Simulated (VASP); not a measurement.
Runs of VASP 6.6.1 on ZrS. The structure is that of space group Fm-3m (No. 225), or close to it. The cells are those of the table. 

| cell | gap on the mesh (eV) | pressure (GPa) |
| --- | --- | --- |
| a = 3.773 Å, angles 60.0°, 2 atoms | none | (a) |
| a = 3.803 Å, angles 60.0°, 2 atoms | none | (b) |
| a = 3.832 Å, angles 60.0°, 2 atoms | none | -13.8 |
| a = 3.649 Å, angles 60.0°, 2 atoms | none | 3.2 |
| a = 3.743 Å, angles 60.0°, 2 atoms | none | -7.1 |

Alike in all rows: task single point; level r2SCAN+D3(BJ); potentials or basis VASP PAW PBE potentials, release 64 (Zr_sv, S); no spin polarisation; k mesh 11 × 11 × 11; cutoff (eV) 550; smearing methfessel-paxton 0.1 eV.

Q: Fill in the values left out.

A: (a) -9.6; (b) -11.9.

Caveats: three body term missing; the PAW data sets were made with another functional, which shifts forces and pressure a little; the cell stands under tension (at least some runs); the cell stands under pressure (at least some runs).

A k mesh can miss the band edges, and the runs leave out spin-orbit coupling on Zr.

A gap of «none» marks levels without a gap at the run's occupations.

Time and hardware: 5 timed runs behind this (r2SCAN+D3(BJ) single point; inputs of 2 atoms) took 71 s to 1.7 min of wall time each (median 88 s), on one MPI rank of Intel Xeon 8481C. Launch command: `mpirun -np 1 vasp_std > vasp.out`. The hosts were shared with other jobs.
